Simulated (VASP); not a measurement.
## Al15GaN15 (a cell with a defect): single point with PBE

System: Al15GaN15 (a cell with a defect).

```
Al Ga N
1.0
     6.25951    0.00000    0.00000
    -3.12976    5.42090    0.00000
     0.00000    0.00000   10.03481
Al Ga N
15 1 15
Cartesian
  1.5597 0.9069 2.4675
  1.6122 0.8766 7.5393
  -0.0040 1.8098 10.0067
  -0.0034 3.6140 2.4678
  -1.5765 4.5139 4.9682
  -0.0034 3.6754 7.5403
  -1.5695 4.5197 10.0160
  4.6932 0.9070 2.4679
  3.1273 1.8194 4.9682
  4.6402 0.8764 7.5403
  3.1259 1.8105 10.0160
  3.1263 3.6163 2.4775
  1.5709 4.5143 4.9685
  3.1263 3.6164 7.5029
  1.5620 4.5196 10.0159
  -0.0023 1.8087 5.0796
  -0.0029 1.8091 1.9164
  1.5607 0.9063 9.4430
  1.5807 0.8947 4.4179
  -0.0025 3.6358 4.4178
  -1.5667 4.5203 1.9267
  -0.0036 3.6163 9.4442
  -1.5823 4.5114 6.9274
  4.6748 0.8953 4.4178
  3.1267 1.8076 1.9267
  4.6912 0.9061 9.4441
  3.1266 1.8257 6.9274
  3.1269 3.6160 4.4248
  1.5604 4.5204 1.9265
  3.1263 3.6164 9.4649
  1.5757 4.5116 6.9278
```

| Quantity | Value |
| --- | --- |
| Program | VASP 6.6.1 |
| Task | single point |
| Functional | PBE |
| Potentials or basis | VASP PAW PBE potentials, release 64 (Al, Ga_d, N) |
| Cutoff | 520 eV |
| k mesh | 1 × 1 × 1 |
| Occupations | fermi-dirac, width 0.01 eV |
| Spin | no spin polarisation |
| Dipole correction | no |
| Charge | 3 |
| Further INCAR settings | LREAL = Auto; ALGO = Normal; EDIFF = 1e-06; NBANDS = 88; NELECT = 130.0 |

The largest force is 0.021 eV/Å.

Forces on the atoms (eV/Å):
```
Al   0.001  0.000  0.019
Al   0.014 -0.008 -0.001
Al   0.002 -0.001 -0.007
Al   0.002 -0.004  0.008
Al  -0.001  0.001  0.017
Al   0.001  0.012 -0.002
Al  -0.004 -0.004 -0.006
Al   0.005  0.000  0.009
Al  -0.002  0.000  0.017
Al  -0.011 -0.007 -0.002
Al   0.000  0.005 -0.006
Al   0.000  0.000 -0.007
Al   0.002 -0.001  0.016
Al   0.002 -0.002  0.010
Al   0.008 -0.006 -0.004
Ga   0.004 -0.002  0.002
N   -0.003  0.002 -0.003
N   -0.008  0.005  0.014
N   -0.001  0.001 -0.021
N   -0.002  0.007 -0.016
N    0.003  0.003 -0.005
N   -0.002 -0.009  0.009
N   -0.009 -0.003 -0.006
N   -0.007 -0.002 -0.016
N   -0.002 -0.004 -0.006
N    0.007  0.006  0.009
N   -0.002  0.010 -0.005
N    0.000  0.000  0.009
N   -0.006  0.003 -0.005
N   -0.002  0.001 -0.014
N    0.010 -0.006 -0.006
```

Levels at points of the mesh, in eV from the Fermi level:
```tsv
k point	band 61	band 62	band 63	band 64	band 65	band 66	band 67	band 68	band 69	band 70
(0.00, 0.00, 0.00)	-0.30	-0.23	-0.23	-0.01	-0.01	0.00	3.52	4.58	5.07	5.07
```

Wall time 120 s on 1 thread of Intel(R) Xeon(R) Processor (Emerald Rapids), on a shared host, peak memory 0.42 GiB.

Caveat: the k points lie up to 1.16 Å⁻¹ apart, too coarse for converged energies, forces and pressures; the cell carries a net charge on a neutralising background, which shifts energy and pressure; the cell is charged against a uniform background, so pressure and absolute levels hang on convention.
